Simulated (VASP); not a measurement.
**In3Se: single point with PBE0**

The system is In3Se.

```xyz
4
Lattice="4.8038 0.0000 0.0000 0.0000 4.8038 0.0000 0.0000 0.0000 4.8038" Properties=species:S:1:pos:R:3 pbc="T T T"
In    2.4019    2.4019    0.0000
In    2.4019    0.0000    2.4019
In    0.0000    2.4019    2.4019
Se    0.0000    0.0000    0.0000
```

* Program: VASP 6.6.1
* Task: single point
* Functional: PBE0
* Potentials or basis: VASP PAW PBE potentials, release 64 (In_d, Se)
* Cutoff: 450 eV
* k mesh: 3 × 3 × 3
* Occupations: fermi-dirac, width 0.05 eV
* Spin: no spin polarisation

* Pressure: -1.0 GPa
* Band gap on the k mesh: zero (an odd number of electrons rules out a gap without spin polarisation)

Levels at points of the mesh, in eV from the Fermi level:
| k point | band 18 | band 19 | band 20 | band 21 | band 22 | band 23 | band 24 | band 25 | band 26 | band 27 |
| --- | --- | --- | --- | --- | --- | --- | --- | --- | --- | --- |
| (0.00, 0.00, 0.00) | -4.40 | -4.38 | -4.36 | -3.00 | -3.00 | 1.32 | 1.40 | 1.49 | 4.88 | 4.90 |

It took 22 min on 8 MPI ranks on Intel(R) Xeon(R) Platinum 8259CL CPU @ 2.50GHz (Skylake/Cascade Lake) (shared host), peak memory 0.23 GiB a rank.

Caveat: the k points lie up to 0.44 Å⁻¹ apart, too coarse for converged energies and pressures of a metal; the PAW data sets were made with another functional, which shifts forces and pressure a little; spin-orbit coupling is left out, which moves the levels of the heavy elements.
